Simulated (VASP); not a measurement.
# As3Pt (Fm-3m) in VASP: single point with PBE

Aim: the single point of As3Pt with PBE.

Program: VASP 6.6.1. These are calculated values, not measurements. Logs are shortened: lines on timing, memory, paths and dates and some standing lists are left out, and cuts for length are marked.

## Step 1: The cell of the first run

It takes space group Fm-3m (No. 225, cubic). Conventional cell: a = 6.582 Å, b = 6.582 Å, c = 6.582 Å, α = 90.00°, β = 90.00°, γ = 90.00°. Within 3.8 Å of As (site symmetry m-3m) lie 8 As at 2.85 Å and 6 Pt at 3.29 Å. As (site symmetry -43m) has 10 As at 2.85 to 3.29 Å and 4 Pt at 2.85 Å within 3.8 Å. Within 3.8 Å of Pt (site symmetry m-3m) lie 14 As at 2.85 to 3.29 Å.

## Step 2: Single point, PBE

INCAR

```
PREC = Accurate
ENCUT = 500
EDIFF = 1E-6
ISMEAR = 0
SIGMA = 0.1
LREAL = F
LASPH = T
NELM = 120
ALGO = Normal
ISIF = 2
LWAVE = F
LCHARG = F
GGA = PE
NBANDS = 20
GGA_COMPAT = F
```

KPOINTS

```
Automatic mesh
0
Gamma
  4 4 4
```

POSCAR

```
As3Pt
1.0
    0.0000000000      3.2910216981      3.2910216981
    3.2910216981      0.0000000000      3.2910216981
    3.2910216981      3.2910216981      0.0000000000
As Pt
3 1
Direct
    0.5000000000      0.5000000000      0.5000000000
    0.2500000000      0.2500000000      0.2500000000
    0.7500000000      0.7500000000      0.7500000000
    0.0000000000      0.0000000000      0.0000000000
```

Potentials or basis: VASP PAW PBE potentials, release 64 (As, Pt).

Started as:

```console
$ cat potpaw_PBE.64/As/POTCAR potpaw_PBE.64/Pt/POTCAR > POTCAR
$ mpirun -np 1 vasp_std > vasp.out
```

OUTCAR:

```text
PREC = Accurate
   ENCUT = 500
   EDIFF = 1E-6
   ISMEAR = 0
   LREAL = F
   LASPH = T
   NELM = 120
   ISIF = 2
   GGA = PE

 ion  position               nearest neighbor table
   1  0.500  0.500  0.500-   2 2.85   2 2.85   2 2.85   2 2.85   3 2.85   3 2.85   3 2.85   3 2.85

   2  0.250  0.250  0.250-   4 2.85   4 2.85   4 2.85   1 2.85   4 2.85   1 2.85   1 2.85   1 2.85

   3  0.750  0.750  0.750-   1 2.85   1 2.85   1 2.85   1 2.85   4 2.85   4 2.85   4 2.85   4 2.85

   4  0.000  0.000  0.000-   3 2.85   3 2.85   3 2.85   2 2.85   3 2.85   2 2.85   2 2.85   2 2.85

  LATTYP: Found a face centered cubic cell.
 ALAT       =     6.5820433962

  Lattice vectors:

 A1 = (   0.0000000000,   3.2910216981,   3.2910216981)
 A2 = (   3.2910216981,   0.0000000000,   3.2910216981)
 A3 = (   3.2910216981,   3.2910216981,   0.0000000000)

Analysis of symmetry for initial positions (statically):
=====================================================================
 Subroutine PRICEL returns:
 Original cell was already a primitive cell.

 Routine SETGRP: Setting up the symmetry group for a
 face centered cubic supercell.

 Subroutine GETGRP returns: Found 48 space group operations
 (whereof 48 operations were pure point group operations)
 out of a pool of 48 trial point group operations.

The static configuration has the point symmetry O_h .

Analysis of symmetry for dynamics (positions and initial velocities):
=====================================================================
 Subroutine PRICEL returns:
 Original cell was already a primitive cell.

 Routine SETGRP: Setting up the symmetry group for a
 face centered cubic supercell.

 Subroutine GETGRP returns: Found 48 space group operations
 (whereof 48 operations were pure point group operations)
 out of a pool of 48 trial point group operations.

The dynamic configuration has the point symmetry O_h .

 Subroutine INISYM returns: Found 48 space group operations
 (whereof 48 operations are pure point group operations),
 and found     1 'primitive' translations

----------------------------------------------------------------------------------------

                                     Primitive cell

  volume of cell :      71.2890

  direct lattice vectors                    reciprocal lattice vectors
     0.000000000  3.291021698  3.291021698    -0.151928503  0.151928503  0.151928503
     3.291021698  0.000000000  3.291021698     0.151928503 -0.151928503  0.151928503
     3.291021698  3.291021698  0.000000000     0.151928503  0.151928503 -0.151928503

  length of vectors
     4.654207520  4.654207520  4.654207520     0.263147886  0.263147886  0.263147886

  position of ions in fractional coordinates (direct lattice)
     0.500000000  0.500000000  0.500000000
     0.250000000  0.250000000  0.250000000
     0.750000000  0.750000000  0.750000000
     0.000000000  0.000000000  0.000000000

  ion indices of the primitive-cell ions
   primitive index   ion index
                 1           1
                 2           2
                 3           3
                 4           4

----------------------------------------------------------------------------------------

 KPOINTS: Automatic mesh

Automatic generation of k-mesh.
 Grid dimensions read from file:
 generate k-points for:    4    4    4

 Generating k-lattice:

  Cartesian coordinates                     Fractional coordinates (reciprocal lattice)
    -0.037982126  0.037982126  0.037982126     0.250000000  0.000000000  0.000000000
     0.037982126 -0.037982126  0.037982126     0.000000000  0.250000000  0.000000000
     0.037982126  0.037982126 -0.037982126     0.000000000  0.000000000  0.250000000

  Length of vectors
     0.065786972  0.065786972  0.065786972

  Shift w.r.t. Gamma in fractional coordinates (k-lattice)
     0.000000000  0.000000000  0.000000000

 Subroutine IBZKPT returns following result:
 ===========================================

 Found      8 irreducible k-points:

 Following reciprocal coordinates:
            Coordinates               Weight
  0.000000  0.000000  0.000000      1.000000
  0.250000  0.000000  0.000000      8.000000
  0.500000  0.000000  0.000000      4.000000
  0.250000  0.250000  0.000000      6.000000
  0.500000  0.250000  0.000000     24.000000
 -0.250000  0.250000  0.000000     12.000000
  0.500000  0.500000  0.000000      3.000000
 -0.250000  0.500000  0.250000      6.000000
   k-points           NKPTS =      8   k-points in BZ     NKDIM =      8   number of bands    NBANDS=     20
   number of dos      NEDOS =    301   number of ions     NIONS =      4
   total plane-waves  NPLWV =  46656
   dimension x,y,z NGX =    36 NGY =   36 NGZ =   36
   dimension x,y,z NGXF=    72 NGYF=   72 NGZF=   72
   ions per type =               3   1
   NGX,Y,Z   is equivalent  to a cutoff of  12.86, 12.86, 12.86 a.u.
   NGXF,Y,Z  is equivalent  to a cutoff of  25.72, 25.72, 25.72 a.u.
 SYSTEM =  unknown system
   PREC   = accura    normal or accurate (medium, high low for compatibility)
   ISTART =      0    job   : 0-new  1-cont  2-samecut
   ICHARG =      2    charge: 1-file 2-atom 10-const
   ISPIN  =      1    spin polarized calculation?
   LNONCOLLINEAR =      F non collinear calculations
   LSORBIT =      F    spin-orbit coupling
   LASPH  =      T    aspherical Exc in radial PAW
   ENCUT  =  500.0 eV  36.75 Ry    6.06 a.u.   8.49  8.49  8.49*2*pi/ulx,y,z
   NELM   =    120;   NELMIN=  2; NELMDL= -5     # of ELM steps
   EDIFF  = 0.1E-05   stopping-criterion for ELM
   LREAL  =      F    real-space projection
   EDIFFG = 0.1E-04   stopping-criterion for IOM
   NSW    =      0    number of steps for IOM
   IBRION =     -1    ionic relax: 0-MD 1-quasi-New 2-CG
   NFREE  =      0    steps in history (QN), initial steepest desc. (CG)
   ISIF   =      2    stress and relaxation
   ISYM   =      2    0-nonsym 1-usesym 2-fastsym
   POTIM  = 0.5000    time-step for ionic-motion
   TEBEG  =    0.0;   TEEND  =   0.0 temperature during run
   PSTRESS=    0.0 pullay stress
   NELECT =      25.0000    total number of electrons
   NUPDOWN=      -1.0000    fix difference up-down
   EMIN   =  10.00;   EMAX   =-10.00  energy-range for DOS
   EFERMI =   0.00;   METHOD = LEGACY
   ISMEAR =     0;   SIGMA  =   0.10  broadening in eV -4-tet -1-fermi 0-gaus
   EFERMI_NEDOS =   21; number of points for ismear=-14 and -15
   IALGO  =     38    algorithm
   IMIX   =      4    mixing-type and parameters
     AMIX     =   0.40;   BMIX     =  1.00
     AMIX_MAG =   1.60;   BMIX_MAG =  1.00
  volume/ion in A,a.u.               =      17.82       120.27
  Fermi-wavevector in a.u.,A,eV,Ry     =   1.154465  2.181622 18.133700  1.332789
  Thomas-Fermi vector in A             =   2.291101
   LORBIT       =      0    0 simple, 1 ext, 2 COOP (PROOUT), +10 PAW based schemes
   GGA     = PE    functional components
   LHFCALC =     F    Hartree Fock is set to
   AEXX    =    0.0000 exact exchange contribution
   IVDW    =     0    specifies the selected vdW correction
   LEPSILON=     F    determine dielectric tensor
   LRPA    =     F    only Hartree local field effects (RPA)
 non-spin polarized calculation
 Gauss-broadening in eV      SIGMA  =   0.10
  energy-cutoff  :      500.00
  volume of cell :       71.29
 maximum number of plane-waves:      1837
 NGX is ok and might be reduce to    36
   NGX = 17   NGY = 17   NGZ = 17

 number of electron      24.9999997 magnetization

 Free energy of the ion-electron system (eV)
  ---------------------------------------------------
  ext. energy  EPLUGINS =         0.00000000
  ---------------------------------------------------
  free energy    TOTEN  =       -18.98881103 eV

  energy without entropy =      -18.95243000  energy(sigma->0) =      -18.97062052

 E-fermi :   7.9016     XC(G=0): -11.4188

 val. band max:        7.8894764979   @ k =  -0.2500   0.5000   0.2500
 cond. band min:       7.9321829766   @ k =  -0.2500   0.2500   0.0000
 fundamental gap:      0.0427064788
 Fermi energy:         7.9016419756

 k-point     1 :       0.0000    0.0000    0.0000
  band No.  band energies     occupation
      1      -7.1787      2.00000
      2      -1.4165      2.00000
      3       0.2344      2.00000
      4       2.3389      2.00000
      5       2.3389      2.00000
      6       2.3389      2.00000
[... 12 lines left out ...]
     19      14.1850      0.00000
     20      14.1850      0.00000

 k-point     2 :       0.2500    0.0000    0.0000
  band No.  band energies     occupation
      1      -6.5875      2.00000
      2      -2.5556      2.00000
      3      -0.7868      2.00000
      4       2.2936      2.00000
      5       2.2936      2.00000
      6       3.5654      2.00000
[... 12 lines left out ...]
     19      15.2281      0.00000
     20      15.2281      0.00000

 k-point     3 :       0.5000    0.0000    0.0000
  band No.  band energies     occupation
      1      -5.2806      2.00000
      2      -4.4083      2.00000
      3      -1.2476      2.00000
      4       2.0851      2.00000
      5       2.0851      2.00000
      6       3.0223      2.00000
[... 12 lines left out ...]
     19      13.2265      0.00000
     20      13.2265      0.00000

 k-point     4 :       0.2500    0.2500    0.0000
  band No.  band energies     occupation
      1      -6.3897      2.00000
      2      -2.4346      2.00000
      3      -1.4489      2.00000
      4       1.8879      2.00000
      5       1.8879      2.00000
      6       3.6630      2.00000
[... 12 lines left out ...]
     19      14.2755      0.00000
     20      14.3229      0.00000

 k-point     5 :       0.5000    0.2500    0.0000
  band No.  band energies     occupation
      1      -5.1520      2.00000
      2      -3.7268      2.00000
      3      -2.5351      2.00000
      4       1.5816      2.00000
      5       1.8692      2.00000
      6       3.8977      2.00000
[... 12 lines left out ...]
     19      14.5940      0.00000
     20      15.5930      0.00000

 k-point     6 :      -0.2500    0.2500    0.0000
  band No.  band energies     occupation
      1      -5.6645      2.00000
      2      -3.2873      2.00000
      3      -2.2896      2.00000
      4       2.1910      2.00000
      5       2.3978      2.00000
      6       3.2989      2.00000
[... 12 lines left out ...]
     19      15.3026      0.00000
     20      15.8033      0.00000

 k-point     7 :       0.5000    0.5000    0.0000
  band No.  band energies     occupation
      1      -4.3978      2.00000
      2      -4.0536      2.00000
      3      -3.0719      2.00000
      4       1.6846      2.00000
      5       1.6846      2.00000
      6       2.5809      2.00000
[... 12 lines left out ...]
     19      14.4420      0.00000
     20      16.8050      0.00000

 k-point     8 :      -0.2500    0.5000    0.2500
  band No.  band energies     occupation
      1      -3.9533      2.00000
      2      -3.8568      2.00000
      3      -3.8568      2.00000
      4       0.3776      2.00000
      5       3.3631      2.00000
      6       3.3631      2.00000
[... 12 lines left out ...]
     19      15.1520      0.00000
     20      15.1520      0.00000

------------------------ aborting loop because EDIFF is reached ----------------------------------------

  FORCE on cell =-STRESS in cart. coord.  units (eV):
  Direction    XX          YY          ZZ          XY          YZ          ZX
  --------------------------------------------------------------------------------------
  -------------------------------------------------------------------------------------
  Total        0.0047772      0.0047772      0.0047772      0.0000000     -0.0000000     -0.0000000
  in kB        0.1073639      0.1073639      0.1073639      0.0000000     -0.0000000     -0.0000000
  external PRESSURE =       0.1073639 kB  Pullay stress =       0.0000000 kB

 VOLUME and BASIS-vectors are now :
 -----------------------------------------------------------------------------
  energy-cutoff  :      500.00
  volume of cell :       71.29
      direct lattice vectors                 reciprocal lattice vectors
     0.000000000  3.291021698  3.291021698    -0.151928503  0.151928503  0.151928503
     3.291021698  0.000000000  3.291021698     0.151928503 -0.151928503  0.151928503
     3.291021698  3.291021698  0.000000000     0.151928503  0.151928503 -0.151928503

 POSITION                                       TOTAL-FORCE (eV/Angst)
 -----------------------------------------------------------------------------------
      3.29102      3.29102      3.29102         0.000000     -0.000000      0.000000
      1.64551      1.64551      1.64551        -0.000000      0.000000     -0.000000
      4.93653      4.93653      4.93653         0.000000     -0.000000      0.000000
      0.00000      0.00000      0.00000         0.000000     -0.000000      0.000000
 -----------------------------------------------------------------------------------
    total drift:                               -0.000000      0.000000      0.000000

  FREE ENERGIE OF THE ION-ELECTRON SYSTEM (eV)
  ---------------------------------------------------
  free  energy   TOTEN  =       -18.9888110296 eV

  energy  without entropy=      -18.9524300050  energy(sigma->0) =      -18.97062052
```

Wall time 30 s (1 thread of Intel Xeon 8481C, shared host); peak memory 0.2 GiB.

Results:

- Free energy: -18.9888 eV
- Pressure: 0.0 GPa
- Band gap on the k mesh: zero (an odd number of electrons rules out a gap without spin polarisation)

Caveat: the k points lie up to 0.41 Å⁻¹ apart, too coarse for converged energies and pressures of a metal; spin-orbit coupling is left out, which moves the levels of the heavy elements; an odd number of electrons without spin polarisation forces a metal; a magnetic or distorted state may lie lower.

The gap in the log of VASP goes by the Fermi energy; the results here count the filled bands.